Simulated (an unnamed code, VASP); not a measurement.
**SiO2 in VASP and in the unnamed code**

The input INCAR:

```
ALGO = Normal
EDIFF = 1E-8
ENCUT = 520
GGA = PE
ISIF = 2
ISMEAR = -1
LASPH = True
LCHARG = False
LEFG = True
LREAL = Auto
LWAVE = False
NBANDS = 120
NELM = 100
PREC = Accurate
SIGMA = 0.02
```

File KPOINTS:

```
k-points
0
Gamma
  3 3 3
```

POSCAR

```
SiO2
1.0
    5.2090644288     -7.5603438663      0.0000000000
    5.2090644288      7.5603438663      0.0000000000
   -2.3843139213      0.0000000000      8.6074522924
Si O
12 24
Direct
    0.0017181200      0.7984589800      0.6919509700
    0.7984589800      0.0017181200      0.6919509700
    0.2968153500      0.0911351400      0.6700178600
    0.1106626500      0.5969543300      0.8963083200
    0.6989340400      0.9016930500      0.3308233300
    0.8943554800      0.4046239300      0.1064700400
    0.9937897000      0.1983949900      0.3127471600
    0.5969543300      0.1106626500      0.8963083200
    0.1983949900      0.9937897000      0.3127471600
    0.0911351400      0.2968153500      0.6700178600
    0.4046239300      0.8943554800      0.1064700400
    0.9016930500      0.6989340400      0.3308233300
    0.9877678800      0.3119244400      0.1945972600
    0.7550140800      0.7550140800      0.2917250400
    0.5063710700      0.0085494000      0.0087008700
    0.2340267800      0.2340267800      0.6990016800
    0.1786664000      0.9349574400      0.7167248100
    0.2796573500      0.7290266200      0.9945059200
    0.0085494000      0.5063710700      0.0087008700
    0.8800000400      0.8800000400      0.7358397000
    0.0582139600      0.8188656400      0.2862484200
    0.3119244400      0.9877678800      0.1945972600
    0.9401577700      0.7000292500      0.5134869700
    0.9349574400      0.1786664000      0.7167248100
    0.8188656400      0.0582139600      0.2862484200
    0.6793961100      0.0079598800      0.8041746300
    0.3019327800      0.0478499300      0.4892632400
    0.0478499300      0.3019327800      0.4892632400
    0.5214012400      0.8532342900      0.2318309200
    0.7290266200      0.2796573500      0.9945059200
    0.1216060500      0.1216060500      0.2789899300
    0.0079598800      0.6793961100      0.8041746300
    0.8532342900      0.5214012400      0.2318309200
    0.4730292800      0.1471595700      0.7747071100
    0.1471595700      0.4730292800      0.7747071100
    0.7000292500      0.9401577700      0.5134869700
```

Input for the unnamed code:

```yaml
crystal:
  lattice:
    - [5.2090644288, -7.5603438663, 0.0]
    - [5.2090644288, 7.5603438663, 0.0]
    - [-2.3843139213, 0.0, 8.6074522924]
  atoms:
    - { symbol: Si, position: [0.00171812, 0.79845898, 0.69195097] }
    - { symbol: Si, position: [0.79845898, 0.00171812, 0.69195097] }
    - { symbol: Si, position: [0.29681535, 0.09113514, 0.67001786] }
    - { symbol: Si, position: [0.11066265, 0.59695433, 0.89630832] }
    - { symbol: Si, position: [0.69893404, 0.90169305, 0.33082333] }
    - { symbol: Si, position: [0.89435548, 0.40462393, 0.10647004] }
    - { symbol: Si, position: [0.9937897, 0.19839499, 0.31274716] }
    - { symbol: Si, position: [0.59695433, 0.11066265, 0.89630832] }
    - { symbol: Si, position: [0.19839499, 0.9937897, 0.31274716] }
    - { symbol: Si, position: [0.09113514, 0.29681535, 0.67001786] }
    - { symbol: Si, position: [0.40462393, 0.89435548, 0.10647004] }
    - { symbol: Si, position: [0.90169305, 0.69893404, 0.33082333] }
    - { symbol: O, position: [0.98776788, 0.31192444, 0.19459726] }
    - { symbol: O, position: [0.75501408, 0.75501408, 0.29172504] }
    - { symbol: O, position: [0.50637107, 0.0085494, 0.00870087] }
    - { symbol: O, position: [0.23402678, 0.23402678, 0.69900168] }
    - { symbol: O, position: [0.1786664, 0.93495744, 0.71672481] }
    - { symbol: O, position: [0.27965735, 0.72902662, 0.99450592] }
    - { symbol: O, position: [0.0085494, 0.50637107, 0.00870087] }
    - { symbol: O, position: [0.88000004, 0.88000004, 0.7358397] }
    - { symbol: O, position: [0.05821396, 0.81886564, 0.28624842] }
    - { symbol: O, position: [0.31192444, 0.98776788, 0.19459726] }
    - { symbol: O, position: [0.94015777, 0.70002925, 0.51348697] }
    - { symbol: O, position: [0.93495744, 0.1786664, 0.71672481] }
    - { symbol: O, position: [0.81886564, 0.05821396, 0.28624842] }
    - { symbol: O, position: [0.67939611, 0.00795988, 0.80417463] }
    - { symbol: O, position: [0.30193278, 0.04784993, 0.48926324] }
    - { symbol: O, position: [0.04784993, 0.30193278, 0.48926324] }
    - { symbol: O, position: [0.52140124, 0.85323429, 0.23183092] }
    - { symbol: O, position: [0.72902662, 0.27965735, 0.99450592] }
    - { symbol: O, position: [0.12160605, 0.12160605, 0.27898993] }
    - { symbol: O, position: [0.00795988, 0.67939611, 0.80417463] }
    - { symbol: O, position: [0.85323429, 0.52140124, 0.23183092] }
    - { symbol: O, position: [0.47302928, 0.14715957, 0.77470711] }
    - { symbol: O, position: [0.14715957, 0.47302928, 0.77470711] }
    - { symbol: O, position: [0.70002925, 0.94015777, 0.51348697] }
kpoints:
  mp_grid: { grid: [3, 3, 3] }
scf:
  occupations: { method: fermi_dirac, width: 0.02 }
hamiltonian:
  xc: pbe
  pseudopotentials: { kind: paw }
output:
  forces: true
  stress: true
  populations: true
  efg: { quadrupole_moments_barn: { O: -0.02558 }, contact_densities: true }
  write_density: true
  write_potential: true
  elf: true
  volumetric_format: npy
```

Alike in both runs: task electric field gradients; functional PBE; k mesh 3 × 3 × 3; occupations fermi-dirac, width 0.02 eV; no spin polarisation.

```csv
,VASP,unnamed code
version,VASP 6.6.1,unnamed code
potentials or method,"VASP PAW PBE potentials, release 64 (Si, O)","plane-wave PAW, scalar-relativistic"
plane-wave cutoff (eV),520,420
valence electrons in the cell,192,192
```

|  | VASP | unnamed code | unnamed code less VASP |
| --- | --- | --- | --- |
| gap on the k mesh at the Fermi level (eV) | 5.62 | 5.62 | -0.001 |
| pressure (GPa) | 3.5 | 3.4 | -0.09 |
| traceless stress, the component that is largest in VASP (GPa) | -0.08 | -0.05 | +0.025 |
| rms of the force components (eV/Å) | 0.135 | 0.142 | +0.0075 |
| size of Vzz on the site where it differs most (V/Å²) | 97.8 | 103.1 | +5.25 |

Atom by atom the forces differ by 0.017 eV/Å (rms over components). The unnamed code's warnings: xc potential rough in thin density.

Run times:

- unnamed code: 156 s of wall time on 1 thread of an Arm Neoverse V2, started by `dft run input.yaml --threads 1 --pin off --max-ram 3072MiB --backend cpu --events-out ev --progress --plain --runs-dir out`.

Each run was timed once on a host shared with other jobs, which can slow it. A run may also have computed things that aren't shown. The unnamed code was a development build.
